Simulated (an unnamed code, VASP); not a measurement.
**InAs: VASP beside the unnamed code**

The input INCAR:

```
  PREC = Accurate
  ENCUT = 400
  EDIFF = 1E-6
  ISMEAR = 0
  SIGMA = 0.01
  LREAL = F
  LASPH = T
  NELM = 120
  ALGO = Normal
  ISIF = 2
  LWAVE = F
  LCHARG = F
  LDIPOL = T
  IDIPOL = 3
  DIPOL = 0.5 0.5 0.500
  GGA = PE
  IVDW = 12
  NBANDS = 16
  GGA_COMPAT = F
  NELMDL = -8
```

The input KPOINTS:

```
regular mesh
0
Gamma
  9 9 1
```

The input POSCAR:

```
InAs
1.0
    4.2860000000      0.0000000000      0.0000000000
   -2.1430000000      3.7117848806      0.0000000000
    0.0000000000      0.0000000000     28.0000000000
In As
1 1
Direct
    0.3333333333      0.6666666667      0.5102500000
    0.6666666667      0.3333333333      0.4897500000
```

Input for the unnamed code:

```yaml
crystal:
  lattice:
    - [4.286, 0.0, 0.0]
    - [-2.143, 3.7117848806, 0.0]
    - [0.0, 0.0, 28.0]
  atoms:
    - { symbol: In, position: [0.3333333333, 0.6666666667, 0.51025] }
    - { symbol: As, position: [0.6666666667, 0.3333333333, 0.48975] }
  periodic: [true, true, false]
basis:
  ecutwfc: 420
kpoints:
  mp_grid: { grid: [9, 9, 1] }
hamiltonian:
  xc: pbe
  pseudopotentials: { kind: paw, paw: { folder: soft_1 } }
  dispersion: d3bj
scf:
  occupations: { method: gaussian, width: 0.01 }
output:
  forces: true
  stress: true
  eigenvalues: true
```

Alike in both runs: task single point; functional PBE; dispersion D3(BJ); k mesh 9 × 9 × 1; occupations gaussian, width 0.01 eV; no spin polarisation.

```csv
,VASP,unnamed code
version,VASP 6.6.1,unnamed code
potentials or method,"VASP PAW PBE potentials, release 64 (In_d, As), cutoff 400 eV","scalar-relativistic, plane waves, PAW"
valence electrons in the cell,18,28
```

```tsv
	VASP	unnamed code	unnamed code less VASP
gap on the k mesh at the Fermi level (eV)	0.83	0.84	+0.009
least direct gap on the mesh (eV)	0.89	0.89	+0.006
rms of the force components (eV/Å)	0.166	0.165	-0.0008
```

Atom by atom the forces differ by 0.001 eV/Å (rms over components). VASP's potentials hold 18 valence electrons a cell and the unnamed code's 28, so a difference there can come from the potentials and not from the codes.

Run times:

|  | VASP | unnamed code |
| --- | --- | --- |
| wall time | not given | 9.5 s |
| run on | 1 core | 1 thread |
| processor | Intel Xeon 6975P-C (Granite Rapids) | Intel Xeon Platinum 8488C (Sapphire Rapids) |
| launch command | `mpirun -np 1 vasp_std > vasp.out` | `dft run input.yaml --threads 1 --pin off --max-ram 3072MiB --backend cpu --events-out ev --progress --plain --runs-dir out` |

Each time is that of a single run on a shared host, so it is rough. A run may also have computed things that aren't shown. The unnamed code was a development build.
